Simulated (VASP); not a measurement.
CaW3O9, 13 atoms in the cell. It takes space group P6/mmm (No. 191, hexagonal). Conventional cell: a = 9.265 Å, b = 9.265 Å, c = 4.755 Å, α = 90.00°, β = 90.00°, γ = 120.00°. Within 3.1 Å of W (site symmetry mmm) lie 6 O at 2.32 to 2.38 Å. Within 3.1 Å of O (site symmetry mmm) lie 2 W at 2.38 Å. Within 3.1 Å of O (site symmetry mm2) lie 2 O at 2.32 Å and 2 W at 2.32 Å. The cell was generated, and may not be a known phase.

```yaml
Program: VASP 6.6.1
Task: single point
Functional: PBE
Potentials_or_basis: VASP PAW PBE potentials, release 64 (Ca_sv, W_sv, O)
Cutoff: 520 eV
k_mesh: 3 × 3 × 4
Occupations: gaussian, width 0.1 eV
Spin: collinear spin
Starting_moments: "[0.46, 0.09, 0.09, 0.09, -0.02, -0.02, -0.02, -0.02, -0.02, -0.02, -0.02, -0.02, -0.02] μB"
Dipole_correction: no
Further_INCAR_settings: ALGO = Normal; EDIFF = 1e-06; NBANDS = 69
```

Potentials or basis: VASP PAW PBE potentials, release 64 (Ca_sv, W_sv, O).

The run is started by

```bash
$ cat potpaw_PBE.64/Ca_sv/POTCAR potpaw_PBE.64/W_sv/POTCAR potpaw_PBE.64/O/POTCAR > POTCAR
$ mpirun -np 1 vasp_std > vasp.out
```

Hardware: 1 thread of Intel Xeon 8481C, with other jobs on the host.

Problem. How long does it take, and how much memory?

Solution. It took 29 min on 1 thread of Intel Xeon 8481C, on a shared host, peak memory 0.77 GiB. Counts: scf iterations 37, k points 9.
